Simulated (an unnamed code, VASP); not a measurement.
**TiAl: VASP beside the unnamed code**

POSCAR

```
TiAl
1.0
    3.0953600000      0.0000000000      0.0000000000
    0.0000000000      3.0953600000      0.0000000000
    0.0000000000      0.0000000000      3.0953600000
Al Ti
1 1
Direct
    0.0000000000      0.0000000000      0.0000000000
    0.5000000000      0.5000000000      0.5000000000
```

The input INCAR.step1:

```
ALGO = Normal
EDIFF = 1E-5
ENCUT = 550
GGA = PE
GGA_COMPAT = F
ISMEAR = -1
LASPH = T
LCHARG = F
LREAL = F
LWAVE = T
NBANDS = 14
NELM = 120
PREC = Accurate
SIGMA = 0.1
```

INCAR.step2

```
ALGO = Normal
EDIFF = 1E-6
ENCUT = 550
GGA_COMPAT = F
ISIF = 2
ISMEAR = -1
ISTART = 1
LASPH = T
LCHARG = F
LMIXTAU = T
LREAL = F
LWAVE = F
METAGGA = R2SCAN
NBANDS = 14
NELM = 120
PREC = Accurate
SIGMA = 0.1
```

File KPOINTS:

```
k-points
0
Gamma
  11 11 11
```

Input for the unnamed code:

```yaml
crystal:
  lattice:
    - [3.09536, 0.0, 0.0]
    - [0.0, 3.09536, 0.0]
    - [0.0, 0.0, 3.09536]
  atoms:
    - { symbol: Al, position: [0.0, 0.0, 0.0] }
    - { symbol: Ti, position: [0.5, 0.5, 0.5] }
  symmetry: { tolerance: 0.0003 }
kpoints:
  mp_grid: { grid: [11, 11, 11], shift: [0, 0, 0] }
  band_path:
    path:
      - [0.0, 0.0, 0.0]
      - [0.0, 0.5, 0.0]
      - [0.5, 0.5, 0.0]
      - [0.0, 0.0, 0.0]
      - [0.5, 0.5, 0.5]
      - [0.0, 0.5, 0.0]
      - [0.5, 0.5, 0.5]
      - [0.5, 0.5, 0.0]
    npoints: 8
magnetization:
  spin_polarized: false
scf:
  occupations: { method: fermi_dirac }
  lower_state_search: "off"
  max_iter: 200
hamiltonian:
  pseudopotentials: { kind: paw }
  xc: r2scan
basis:
  ecutwfc: 500
  fft_grid_basis: typed
output:
  forces: true
  stress: true
  eigenvalues: true
  bader: true
  populations: true
  elf: true
  write_potential: true
  volumetric_format: npy
  dos:
    e_range: [-12, 8]
    de: 0.05
    projected: { site_lists: { Al: [Al], Ti: [Ti] } }
checkpoint:
  read: saved_state
```

Alike in both runs: task single point; functional r2SCAN; k mesh 11 × 11 × 11; no spin polarisation.

|  | VASP | unnamed code |
| --- | --- | --- |
| version | VASP 6.6.1 | unnamed code |
| potentials or method | VASP PAW PBE potentials, release 64 (Al, Ti_sv), cutoff 550 eV | PAW plane waves |
| occupations | fermi-dirac, width 0.1 eV | fermi-dirac |
| valence electrons in the cell | 15 | 15 |

|  | VASP | unnamed code | unnamed code less VASP |
| --- | --- | --- | --- |
| pressure (GPa) | 10.4 | 10.3 | -0.14 |

VASP's potentials were made for PBE, not for r2SCAN.
